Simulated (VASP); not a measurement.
# C (Fmmm) in VASP: further runs, part 3 of 3

VASP 6.6.1. Earlier steps stand in the parts before.

**5. Relaxation of cell and atoms, LDA, target pressure 50 GPa, at which the enthalpy is minimised**

INCAR

```
SYSTEM = C
ALGO = Normal ; EDIFF = 1E-6
EDIFFG = -0.008 ; ENCUT = 600
GGA = CA ; IBRION = 2
ISIF = 3 ; ISMEAR = 0
LASPH = .TRUE. ; LCHARG = .FALSE.
LREAL = .FALSE. ; LWAVE = .FALSE.
NELM = 100 ; NSW = 70
PREC = Accurate ; PSTRESS = 500.0
SIGMA = 0.1
```

KPOINTS

```
k-points
0
G
  20 20 8
  0 0 0
```

POSCAR

```
C
1.0
    1.1743313497     -2.0256418297      0.0000000000
    1.1743313497      2.0256418297      0.0000000000
    0.0000000000      0.0000000000      5.2572065775
C
4
Direct
    0.0833940146      0.9166059854      0.7500000000
    0.5833940146      0.4166059854      0.2500000000
    0.9166059854      0.0833940146      0.2500000000
    0.4166059854      0.5833940146      0.7500000000
```

Potentials or basis: VASP PAW LDA potentials, release 64 (C).

Command:

```console
$ cat potpaw_LDA.64/C/POTCAR > POTCAR
$ mpirun -np 1 vasp_std > vasp.out
```

OUTCAR:

```text
SYSTEM = C
   EDIFF = 1E-6
   EDIFFG = -0.008
   ENCUT = 600
   GGA = CA
   IBRION = 2
   ISIF = 3
   ISMEAR = 0
   LASPH = .TRUE.
   LREAL = .FALSE.
   NELM = 100
   NSW = 70
   PREC = Accurate
   PSTRESS = 500.0

 ion  position               nearest neighbor table
   1  0.083  0.917  0.750-   4 1.35   4 1.35   4 1.35
   2  0.583  0.417  0.250-   3 1.35   3 1.35   3 1.35
   3  0.917  0.083  0.250-   2 1.35   2 1.35   2 1.35
   4  0.417  0.583  0.750-   1 1.35   1 1.35   1 1.35

  LATTYP: Found a base centered orthorhombic cell.
 ALAT       =     2.3486626994
 B/A-ratio  =     1.7249320903
 C/A-ratio  =     2.2383829653

  Lattice vectors:

 A1 = (   1.1743313497,  -2.0256418297,   0.0000000000)
 A2 = (   1.1743313497,   2.0256418297,   0.0000000000)
 A3 = (   0.0000000000,   0.0000000000,   5.2572065775)

Analysis of symmetry for initial positions (statically):
=====================================================================
 Subroutine PRICEL returns following result:

  LATTYP: Found a face centered orthorhombic cell.
 ALAT       =     2.3486626994
 B/A-ratio  =     1.7249320903
 C/A-ratio  =     2.2383829653

  Lattice vectors:

 A1 = (   0.0000000000,  -2.0256418297,  -2.6286032887)
[... 306 lines left out ...]

[... ionic steps 4 to 8 ...]

--------------------------------------- Ionic step        9  -------------------------------------------

 number of electron      16.0000000 magnetization

------------------------ aborting loop because EDIFF is reached ----------------------------------------
[... 75 lines left out ...]
--------------------------------------- Ionic step       11  -------------------------------------------

 number of electron      16.0000000 magnetization

 Free energy of the ion-electron system (eV)
  ---------------------------------------------------
  ext. energy  EPLUGINS =         0.00000000
  ---------------------------------------------------
  free energy    TOTEN  =       -39.41574004 eV

  energy without entropy =      -39.41411353  energy(sigma->0) =      -39.41492679

 E-fermi :   8.7867     XC(G=0): -12.9097

 val. band max:        8.7764096711   @ k =  -0.4500   0.4000   0.0000
 cond. band min:       8.7869730866   @ k =   0.3000   0.2500   0.1250
 fundamental gap:      0.0105634156
 Fermi energy:         8.7866936419

 k-point     1 :       0.0000    0.0000    0.0000
  band No.  band energies     occupation
      1     -12.6911      2.00000
      2     -10.5634      2.00000
      3      -2.7480      2.00000
      4       4.3408      2.00000
      5       5.4096      2.00000
      6       5.4737      2.00000
      7       5.6190      2.00000
      8       5.8799      2.00000
      9      16.8913      0.00000
     10      17.1152      0.00000
     11      17.4955      0.00000
     12      17.6691      0.00000
[... 331 lines left out ...]
 k-point    24 :      -0.3500    0.0500    0.0000
  band No.  band energies     occupation
      1      -9.9284      2.00000
      2      -8.0469      2.00000
      3      -1.6152      2.00000
      4      -0.5059      2.00000
      5       0.6275      2.00000
      6       2.3350      2.00000
      7       2.5813      2.00000
      8       6.7008      2.00000
      9      12.5840      0.00000
     10      15.7270      0.00000
     11      17.4839      0.00000
     12      17.5841      0.00000

 [... further k-points ...]
[... 5 lines left out ...]
  --------------------------------------------------------------------------------------
  -------------------------------------------------------------------------------------
  Total        7.6213032      7.6139783      7.6203122      0.0000000      0.0000000      0.0000000
  in kB      500.3206045    499.8397420    500.2555477      0.0000000      0.0000000      0.0000000
  external PRESSURE =       0.1386314 kB  Pullay stress =     500.0000000 kB
[... 23 lines left out ...]
  energy  without entropy=      -39.4141135327  energy(sigma->0) =      -39.41492679

  enthalpy is  TOTEN    =       -31.7993205985 eV   P V=        7.6164194410

 reached required accuracy - stopping structural energy minimisation
```

OSZICAR:

```text
N       E                     dE             d eps       ncg     rms          rms(c)
DAV:   1     0.424147524868E+02    0.42415E+02   -0.95778E+03 13320   0.144E+03
DAV:   2    -0.401755533054E+02   -0.82590E+02   -0.75586E+02 18348   0.248E+02
DAV:   3    -0.431828017024E+02   -0.30072E+01   -0.29842E+01 17172   0.461E+01
[... 77 lines left out ...]
       N       E                     dE             d eps       ncg     rms          rms(c)
DAV:   1    -0.394157446619E+02   -0.60671E-02   -0.35442E-04 14744   0.204E-01    0.170E-02
DAV:   2    -0.394157414406E+02    0.32213E-05   -0.56642E-06 16016   0.217E-02    0.992E-03
DAV:   3    -0.394157400518E+02    0.13889E-05   -0.26875E-06 13744   0.128E-02    0.126E-03
DAV:   4    -0.394157400395E+02    0.12225E-07   -0.42874E-08  6880   0.193E-03
  11 F= -.31799321E+02 E0= -.31798507E+02  d E =-.679014E-05
```

CONTCAR:

```text
C
   1.00000000000000
     1.1950144350868304   -2.0553588183221345   -0.0000000000000000
     1.1950144350868304    2.0553588183221345    0.0000000000000000
     0.0000000000000000    0.0000000000000000    4.9682178782316777
  C
     4
Direct
     0.0838679097182820    0.9161320902817180    0.7500000000000000
     0.5838679097182820    0.4161320902817181    0.2500000000000000
     0.9161320902817180    0.0838679097182820    0.2500000000000000
     0.4161320902817181    0.5838679097182820    0.7500000000000000

  0.00000000E+00  0.00000000E+00  0.00000000E+00
  0.00000000E+00  0.00000000E+00  0.00000000E+00
  0.00000000E+00  0.00000000E+00  0.00000000E+00
  0.00000000E+00  0.00000000E+00  0.00000000E+00
```

It took 7.4 min on 1 thread of AMD EPYC 9R45 (Zen 5), shared host; peak memory 0.23 GiB.

What came out:

```
Free energy                                                : -39.4157 eV
Relaxed volume                                             : 6.10 Å³/atom
Relaxed cell                                               : a = 2.378 Å, b = 2.378 Å, c = 4.968 Å, α = 90.00°, β = 90.00°, γ = 119.65°
Space group after relaxing (to 0.1 Å)                      : Fmmm (No. 69)
Energy change on relaxing (the run minimises the enthalpy) : +7.7 meV/atom
Ionic steps                                                : 11
Pressure after relaxing                                    : 50.0 GPa
Largest force after relaxing                               : 0.007 eV/Å
Band gap on the k mesh                                     : zero (bands 8 and 9 overlap by 0.66 eV)
```

Forces on the atoms (eV/Å):
```
C    0.000 -0.007  0.000
C    0.000 -0.007  0.000
C    0.000  0.007  0.000
C    0.000  0.007  0.000
```

The path:
| step | energy change (eV) | largest force (eV/Å) | pressure (GPa) | volume (Å³) |
| --- | --- | --- | --- | --- |
| 1 | 0.0000 | 0.0226 | 65.44 | 25.01 |
| 2 | -0.2563 | 0.2009 | -4.10 | 27.18 |
| 3 | -0.3006 | 0.0667 | 40.77 | 25.67 |
| 4 | -0.2911 | 0.0641 | 41.86 | 25.64 |
| 5 | -0.0995 | 0.2126 | 46.55 | 24.85 |
| 6 | 0.0130 | 0.3478 | 49.25 | 24.47 |
| 7 | 0.1641 | 1.6800 | 53.26 | 24.14 |
| 8 | 0.0278 | 0.0027 | 49.79 | 24.42 |
| 9 | 0.0282 | 0.0090 | 49.79 | 24.41 |
| 10 | 0.0370 | 0.0012 | 50.50 | 24.39 |
| 11 | 0.0310 | 0.0069 | 50.01 | 24.41 |

Final structure:
```cif
data_structure
_symmetry_space_group_name_H-M 'P 1'
_symmetry_Int_Tables_number 1
_cell_length_a 2.3775
_cell_length_b 2.3775
_cell_length_c 4.9682
_cell_angle_alpha 90.000
_cell_angle_beta 90.000
_cell_angle_gamma 119.651
_cell_volume 24.41
loop_
_atom_site_label
_atom_site_type_symbol
_atom_site_fract_x
_atom_site_fract_y
_atom_site_fract_z
_atom_site_occupancy
C1 C 0.08387 0.91613 0.75000 1
C2 C 0.58387 0.41613 0.25000 1
C3 C 0.91613 0.08387 0.25000 1
C4 C 0.41613 0.58387 0.75000 1
```

Levels at points of the mesh, in eV from the Fermi level:
```
           k point  band 6  band 7  band 8  band 9  band 10  band 11
(0.00, 0.00, 0.00)   -3.31   -3.17   -2.91    8.10     8.33     8.71
(0.50, 0.00, 0.00)   -6.90   -4.07   -4.07    3.30     3.30     8.26
(0.50, 0.50, 0.00)   -6.66   -5.42   -0.86    0.67     3.66     6.76
(0.00, 0.00, 0.50)   -3.24   -3.15   -3.15    8.53     8.53     8.73
(0.50, 0.00, 0.50)   -6.90   -2.82   -2.82    1.45     1.45     8.10
(0.50, 0.50, 0.50)   -6.98   -2.64   -2.64    1.29     1.29     7.90
```

Caveat: the cell is relaxed towards a set pressure, so the run minimises the enthalpy, not the energy.

**6. Relaxation of cell and atoms, LDA, target pressure 90 GPa, at which the enthalpy is minimised**

INCAR

```
  PREC = Accurate
  ENCUT = 600
  EDIFF = 1E-6
  ISMEAR = 0
  SIGMA = 0.1
  LREAL = F
  LASPH = T
  NELM = 100
  ALGO = Normal
  ISIF = 3
  LWAVE = F
  LCHARG = F
  GGA = CA
  IBRION = 2
  NSW = 70
  EDIFFG = -0.008
  PSTRESS = 900.0
```

KPOINTS

```
Automatic mesh
0
Gamma
  20 20 10
```

POSCAR

```
C
1.0
    1.1629433860     -2.0004295031      0.0000000000
    1.1629433860      2.0004295031      0.0000000000
    0.0000000000      0.0000000000      4.8455936287
C
4
Direct
    0.0838532653      0.9161467347      0.7500000000
    0.5838532653      0.4161467347      0.2500000000
    0.9161467347      0.0838532653      0.2500000000
    0.4161467347      0.5838532653      0.7500000000
```

Potentials or basis: VASP PAW LDA potentials, release 64 (C).

Command:

```console
$ cat potpaw_LDA.64/C/POTCAR > POTCAR
$ mpirun -np 1 vasp_std > vasp.out
```

Run time: 7.2 min. Hardware: 1 thread of AMD EPYC 9R45 (Zen 5), shared host; peak memory 0.23 GiB.

It converged, with:

| Item | Value |
| --- | --- |
| Free energy | -38.3514 eV |
| Relaxed volume | 5.48 Å³/atom |
| Relaxed cell | a = 2.342 Å, b = 2.342 Å, c = 4.596 Å, α = 90.00°, β = 90.00°, γ = 119.49° |
| Space group after relaxing (to 0.1 Å) | Fmmm (No. 69) |
| Energy change on relaxing (the run minimises the enthalpy) | +48.5 meV/atom |
| Ionic steps | 12 |
| Pressure after relaxing | 90.1 GPa |
| Largest force after relaxing | 0.007 eV/Å |
| Band gap on the k mesh | zero (bands 8 and 9 overlap by 1.05 eV) |

Forces in eV/Å, atoms in the order of the input:
```
C    0.000 -0.007  0.000
C    0.000 -0.007  0.000
C    0.000  0.007  0.000
C    0.000  0.007  0.000
```

Stress tensor (GPa, compression positive):
```
90.13  0.00  0.00
 0.00 89.97  0.00
 0.00  0.00 90.19
```

The path:
| step | energy change (eV) | largest force (eV/Å) | pressure (GPa) | volume (Å³) |
| --- | --- | --- | --- | --- |
| 1 | 0.0000 | 0.0098 | 99.70 | 22.55 |
| 2 | -0.3689 | 0.3774 | 36.81 | 23.61 |
| 3 | -0.2959 | 0.1469 | 75.38 | 22.92 |
| 4 | 0.2872 | 0.6887 | 90.60 | 21.79 |
| 5 | 0.1305 | 0.4794 | 86.63 | 22.06 |
| 6 | 0.5104 | 2.2276 | 101.57 | 21.53 |
| 7 | 0.1816 | 0.0191 | 89.06 | 21.96 |
| 8 | 0.2272 | 0.0797 | 92.38 | 21.88 |
| 9 | 0.1960 | 0.0114 | 90.13 | 21.93 |
| 10 | 0.1928 | 0.0209 | 90.08 | 21.94 |
| 11 | 0.1938 | 0.0096 | 90.07 | 21.94 |
| 12 | 0.1940 | 0.0075 | 90.10 | 21.94 |

Final structure:
```yaml
crystal:
  lattice:
    - [1.17986, -2.02279, 0.00000]
    - [1.17986, 2.02279, 0.00000]
    - [0.00000, 0.00000, 4.59591]
  atoms:
    - { symbol: C, position: [0.08426, 0.91574, 0.75000] }
    - { symbol: C, position: [0.58426, 0.41574, 0.25000] }
    - { symbol: C, position: [0.91574, 0.08426, 0.25000] }
    - { symbol: C, position: [0.41574, 0.58426, 0.75000] }
```

Levels at points of the mesh, in eV from the Fermi level:
| k point | band 6 | band 7 | band 8 | band 9 | band 10 | band 11 |
| --- | --- | --- | --- | --- | --- | --- |
| (0.00, 0.00, 0.00) | -3.48 | -3.28 | -2.83 | 7.90 | 8.84 | 9.02 |
| (0.50, 0.00, 0.00) | -7.18 | -4.85 | -4.85 | 4.09 | 4.09 | 8.58 |
| (0.50, 0.50, 0.00) | -6.77 | -6.37 | -1.49 | 1.78 | 3.91 | 6.41 |
| (0.00, 0.00, 0.50) | -3.39 | -3.24 | -3.24 | 8.54 | 8.54 | 8.78 |
| (0.50, 0.00, 0.50) | -7.19 | -2.89 | -2.89 | 1.56 | 1.56 | 8.25 |
| (0.50, 0.50, 0.50) | -7.29 | -2.58 | -2.58 | 1.21 | 1.21 | 8.00 |

Caveat: the cell is relaxed towards a set pressure, so the run minimises the enthalpy, not the energy.

**7. Overview**

```csv
task,cell,k mesh,cutoff (eV),gap on the mesh (eV),pressure (GPa),largest force (eV/Å)
single point,"a = 2.421, b = 4.191, c = 6.696 Å, 8 atoms, atomic positions A",14 × 8 × 6,520,none,9.9,-
single point,"a = 2.397, b = 4.149, c = 6.816 Å, 8 atoms, atomic positions A",14 × 8 × 6,520,none,19.4,-
single point,"a = 2.421, b = 4.191, c = 6.776 Å, 8 atoms, atomic positions A",14 × 8 × 6,520,none,9.7,0.01
relaxation of cell and atoms,"relaxed to 50 GPa from a = 2.341, b = 2.341, c = 5.257 Å, angles 90.0, 90.0, 119.8°, 4 atoms, atomic positions B",20 × 20 × 8,600,none,50.0,0.01
relaxation of cell and atoms,"relaxed to 90 GPa from a = 2.314, b = 2.314, c = 4.846 Å, angles 90.0, 90.0, 119.7°, 4 atoms, atomic positions C",20 × 20 × 10,600,none,90.1,0.01
```

Alike in all rows: level LDA; potentials or basis VASP PAW LDA potentials, release 64 (C); no spin polarisation; smearing gaussian 0.1 eV.

Caveats: the stress differs along the axes, from -0 to 15 GPa (at least some runs); the cell is relaxed towards a set pressure, so the run minimises the enthalpy, not the energy (at least some runs); the stress differs along the axes, from -1 to 30 GPa (at least some runs).

Absolute energies hang on the potentials; compare differences alone.

The gap in the log of VASP goes by the Fermi energy; the results here count the filled bands.